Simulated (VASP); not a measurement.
Runs of VASP 6.6.1 on CaO. The structure is that of space group Fm-3m (No. 225), or close to it. The cells are those of the table. 

```tsv
task	cell	k mesh	smearing	gap on the mesh (eV)	pressure (GPa)
relaxation of cell and atoms	relaxed to 35 GPa from a = 3.163 Å, angles 60.0°, 2 atoms	10 × 10 × 10	gaussian 0.02 eV	3.45	35.0
single point	a = 3.163 Å, angles 60.0°, 2 atoms	10 × 10 × 10	gaussian 0.02 eV	3.44	36.4
relaxation of cell and atoms	relaxed to 35 GPa from a = 3.403 Å, angles 60.0°, 2 atoms	8 × 8 × 8	gaussian 0.02 eV	3.45	35.0
single point	a = 3.163 Å, angles 60.0°, 2 atoms	8 × 8 × 8	gaussian 0.02 eV	3.44	36.4
single point	a = 3.403 Å, angles 60.0°, 2 atoms	6 × 6 × 6	gaussian 0.1 eV	(a)	-1.6
```

Alike in all rows: level PBE+D3(BJ); potentials or basis VASP PAW PBE potentials, release 64 (Ca_sv, O); no spin polarisation; cutoff (eV) 600.

Fill in the values left out.

(a) 3.64.

Caveats: the cell is relaxed towards a set pressure, so the run minimises the enthalpy, not the energy (at least some runs); the cell stands under pressure (at least some runs).

A k mesh can miss the band edges.

Wall-clock times with 2 atoms in the input: PBE+D3(BJ) single point (3 runs), 11 to 26 s each; PBE+D3(BJ) cell relaxation (2 runs), 65 to 89 s each. They ran on one MPI rank of Intel Xeon 8259CL. Launch command: `mpirun -np 1 vasp_std > vasp.out`. This isn't a like-for-like benchmark. The hosts were shared with other jobs.
